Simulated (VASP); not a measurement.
Runs of VASP 6.6.1 on BP. The structure is that of space group F-43m (No. 216), or close to it. The cells are those of the table. 

```tsv
task	cell	cutoff (eV)	gap on the mesh (eV)	pressure (GPa)
single point	a = 3.315, b = 3.196 Å, angles 61.2, 57.6, 61.2°, 2 atoms	500	(b)	-10.4
single point	a = 3.255, b = 3.196 Å, angles 60.6, 58.8, 60.6°, 2 atoms	500	(a)	-5.6
single point	a = 3.138, b = 3.196 Å, angles 59.4, 61.2, 59.4°, 2 atoms	500	0.50	6.9
relaxation of the atoms	atoms relaxed from a = 3.196 Å, angles 60.0°, 2 atoms	450	1.12	0.2
single point	a = 3.196 Å, angles 60.0°, 2 atoms	500	1.12	0.1
```

Alike in all rows: level PBEsol; potentials or basis VASP PAW PBE potentials, release 64 (B, P); no spin polarisation; k mesh 10 × 10 × 10; smearing gaussian 0.05 eV.

Fill in the values left out.

(a) 0.89; (b) 0.69.

Caveats: the PAW data sets were made with another functional, which shifts forces and pressure a little; semilocal functionals underestimate gaps, and a narrow one can read as zero (at least some runs); the stress differs along the axes, from -23 to -4 GPa (at least some runs); the stress differs along the axes, from -12 to -2 GPa (at least some runs); the stress differs along the axes, from 4 to 13 GPa (at least some runs); the relaxation stopped at its first step, so nothing moved (at least some runs).

A k mesh can miss the band edges.

Wall time of the runs with 2 atoms in the input: PBEsol relaxation, 12 s; PBEsol single point (4 runs), 12 to 27 s each. They ran on one MPI rank of Intel Xeon 8259CL. Launch command: `mpirun -np 1 vasp_std > vasp.out`. Each time covers all that its run computed. The hosts were shared, so the times are rough.
